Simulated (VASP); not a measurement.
Input of a VASP 6.6.1 run:

Contents of POSCAR:

```
Al
1.0
   -1.6289674530      1.7561102859      1.6603303292
    1.5773194031     -1.7137299110      1.5704866704
    1.6587551377      1.7445691727     -1.6209517428
Al
1
Direct
    0.0000000000      0.0000000000      0.0000000000
```

The input INCAR.step1:

```
SYSTEM = Al
PREC = Accurate
ENCUT = 520
EDIFF = 1E-5
ISMEAR = -1
SIGMA = 0.05
LREAL = .FALSE.
LASPH = .TRUE.
NELM = 80
ALGO = Normal
ISIF = 2
LWAVE = .TRUE.
GGA = PE
NBANDS = 8
```

INCAR.step2

```
SYSTEM = Al
PREC = Accurate
ENCUT = 520
EDIFF = 1E-6
ISMEAR = -1
SIGMA = 0.05
LREAL = .FALSE.
LASPH = .TRUE.
NELM = 80
ALGO = Normal
ISIF = 2
LWAVE = .FALSE.
LCHARG = .TRUE.
GGA = PE
LHFCALC = .TRUE.
AEXX = 1.0
ALDAC = 0.0
AGGAC = 0.0
PRECFOCK = Normal
LELF = .TRUE.
LVHAR = .TRUE.
ISTART = 1
NBANDS = 8
```

File KPOINTS:

```
Automatic mesh
0
G
  6 6 6
  0 0 0
```

Potentials or basis: VASP PAW PBE potentials, release 64 (Al).

Command:

```sh
$ cat potpaw_PBE.64/Al/POTCAR > POTCAR
$ cp INCAR.step1 INCAR
$ mpirun -np 1 vasp_std > vasp.out
$ cp INCAR.step2 INCAR
$ mpirun -np 1 vasp_std > vasp.out
```

Question: What does it give for the band gap on the k mesh?

Answer: Zero (an odd number of electrons rules out a gap without spin polarisation).

Question: Predict the pressure.

Answer: 8.4 GPa.

Stress tensor (GPa, compression positive):
```
 6.72 -0.64 -2.28
-0.64 11.47 -1.51
-2.28 -1.51  7.07
```

Caveat: the k points lie up to 0.44 Å⁻¹ apart, too coarse for converged energies and pressures of a metal; the PAW data sets were made with another functional, which shifts forces and pressure a little.

The HF single point behind this needed 28 min of wall time on one MPI rank of Intel Xeon Platinum 8259CL (Skylake/Cascade Lake). The host was shared with other jobs, which can slow a run.
